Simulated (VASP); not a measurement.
# CoSi (NiAs type) (P6_3/mmc) in VASP: notebook, part 2 of 2

VASP 6.6.1.

### 3 Single point, PBE

The input, INCAR:

```
SYSTEM = CoSi
PREC = Accurate
ENCUT = 520
EDIFF = 1E-6
ISMEAR = -1
SIGMA = 0.05
LREAL = .False.
LASPH = .True.
NELM = 80
ALGO = Normal
ISIF = 2
LWAVE = .False.
LCHARG = .True.
GGA = PE
LELF = .True.
LVHAR = .True.
NBANDS = 21
```

The input, KPOINTS:

```
regular mesh
0
Gamma
  11 11 6
  0 0 0
```

The input, POSCAR:

```
CoSi
1.0
    3.2902073837      0.0000000000      0.0000000000
   -1.6451036919      2.8494031780      0.0000000000
    0.0000000000      0.0000000000      4.9544436941
Co Si
2 2
Direct
    0.0000000000      0.0000000000      0.0000000000
    0.0000000000      0.0000000000      0.5000000000
    0.3333333333      0.6666666667      0.2500000000
    0.6666666667      0.3333333333      0.7500000000
```

Potentials or basis: VASP PAW PBE potentials, release 64 (Co, Si).

The run is started by

```sh
cat potpaw_PBE.64/Co/POTCAR potpaw_PBE.64/Si/POTCAR > POTCAR
mpirun -np 1 vasp_std > vasp.out
```

OUTCAR:

```text
SYSTEM = CoSi
   PREC = Accurate
   ENCUT = 520
   EDIFF = 1E-6
   ISMEAR = -1
   LREAL = .False.
   LASPH = .True.
   NELM = 80
   ISIF = 2
   GGA = PE

 ion  position               nearest neighbor table
   1  0.000  0.000  0.000-   3 2.27   4 2.27   4 2.27   3 2.27   4 2.27   3 2.27   2 2.48   2 2.48

   2  0.000  0.000  0.500-   3 2.27   4 2.27   4 2.27   3 2.27   4 2.27   3 2.27   1 2.48   1 2.48

   3  0.333  0.667  0.250-   1 2.27   2 2.27   1 2.27   2 2.27   1 2.27   2 2.27   4 3.12   4 3.12
                             4 3.12   4 3.12   4 3.12   4 3.12
   4  0.667  0.333  0.750-   1 2.27   2 2.27   1 2.27   2 2.27   1 2.27   2 2.27   3 3.12   3 3.12
[... 781 lines left out ...]
  -------------------------------------------------------------------------------------
  Total        3.9446622      3.9446622      4.0060738     -0.0000000      0.0000000      0.0000000
  in kB      136.0655959    136.0655959    138.1839022     -0.0000000      0.0000000      0.0000000
  external PRESSURE =     136.7716980 kB  Pullay stress =       0.0000000 kB

 VOLUME and BASIS-vectors are now :
 -----------------------------------------------------------------------------
  energy-cutoff  :      520.00
  volume of cell :       46.45
      direct lattice vectors                 reciprocal lattice vectors
     3.290207384  0.000000000  0.000000000     0.303932210  0.175475343  0.000000000
    -1.645103692  2.849403178  0.000000000     0.000000000  0.350950686  0.000000000
     0.000000000  0.000000000  4.954443694     0.000000000  0.000000000  0.201839008

 POSITION                                       TOTAL-FORCE (eV/Angst)
 -----------------------------------------------------------------------------------
      0.00000      0.00000      0.00000         0.000000      0.000000     -0.000000
      0.00000      0.00000      2.47722         0.000000      0.000000     -0.000000
     -0.00000      1.89960      1.23861         0.000000      0.000000      0.000000
      1.64510      0.94980      3.71583        -0.000000     -0.000000      0.000000
 -----------------------------------------------------------------------------------
    total drift:                               -0.000000      0.000000      0.000000

  FREE ENERGIE OF THE ION-ELECTRON SYSTEM (eV)
  ---------------------------------------------------
  free  energy   TOTEN  =       -26.2800765704 eV

  energy  without entropy=      -26.2613581695  energy(sigma->0) =      -26.27071737
```

OSZICAR:

```text
N       E                     dE             d eps       ncg     rms          rms(c)
DAV:   1     0.145048744639E+03    0.14505E+03   -0.11234E+04  2688   0.136E+03
DAV:   2    -0.206783865463E+02   -0.16573E+03   -0.15692E+03  2723   0.281E+02
DAV:   3    -0.289173650941E+02   -0.82390E+01   -0.80384E+01  3153   0.767E+01
DAV:   4    -0.291326026843E+02   -0.21524E+00   -0.21476E+00  3222   0.113E+01
DAV:   5    -0.291414902035E+02   -0.88875E-02   -0.88866E-02  3370   0.237E+00    0.195E+01
DAV:   6    -0.334753847618E+02   -0.43339E+01   -0.49146E+01  3051   0.120E+02    0.214E+01
DAV:   7    -0.262894345097E+02    0.71860E+01   -0.27479E+01  3018   0.865E+01    0.469E+00
DAV:   8    -0.263219888589E+02   -0.32554E-01   -0.12803E+00  2991   0.640E+00    0.214E+00
DAV:   9    -0.262816428645E+02    0.40346E-01   -0.92212E-02  3413   0.474E+00    0.541E-01
DAV:  10    -0.262803213063E+02    0.13216E-02   -0.72931E-03  3141   0.670E-01    0.173E-01
DAV:  11    -0.262801050203E+02    0.21629E-03   -0.14893E-03  3362   0.629E-01    0.935E-02
DAV:  12    -0.262800751796E+02    0.29841E-04   -0.15743E-04  4138   0.173E-01    0.280E-02
DAV:  13    -0.262800763114E+02   -0.11318E-05   -0.10381E-05  3545   0.314E-02    0.707E-03
DAV:  14    -0.262800765704E+02   -0.25899E-06   -0.12285E-06  1867   0.191E-02
   1 F= -.26280077E+02 E0= -.26270717E+02  d E =-.187184E-01
```

stdout:

```text
POSCAR found type information on POSCAR CoSi
 POSCAR found :  2 types and       4 ions
 scaLAPACK will be used
 LDA part: xc-table for (Slater+PW92), standard interpolation
 POSCAR, INCAR and KPOINTS ok, starting setup
 FFT: planning ... GRIDC
 FFT: planning ... GRID_SOFT
 FFT: planning ... GRID
 WAVECAR not read
 entering main loop
```

Wall time 64 s (1 thread of Intel Xeon 8259CL, shared host); peak memory 0.19 GiB.

Results:

- Free energy: -26.2801 eV
- Pressure: 13.7 GPa
- Band gap on the k mesh: zero (bands 13 and 14 overlap by 3.48 eV)

Levels at points of the mesh, in eV from the Fermi level:
| k point | band 10 | band 11 | band 12 | band 13 | band 14 | band 15 | band 16 | band 17 |
| --- | --- | --- | --- | --- | --- | --- | --- | --- |
| (0.00, 0.00, 0.00) | -1.96 | -0.63 | -0.63 | 1.29 | 3.88 | 3.88 | 6.29 | 6.66 |
| (0.00, 0.00, 0.50) | -1.68 | -1.68 | -1.68 | 2.49 | 2.49 | 5.94 | 5.94 | 5.94 |

Caveat: the cell stands under pressure; the run has no spin polarisation. Spin polarisation is off, so any magnetic state and its effect on volume and gap are missing.
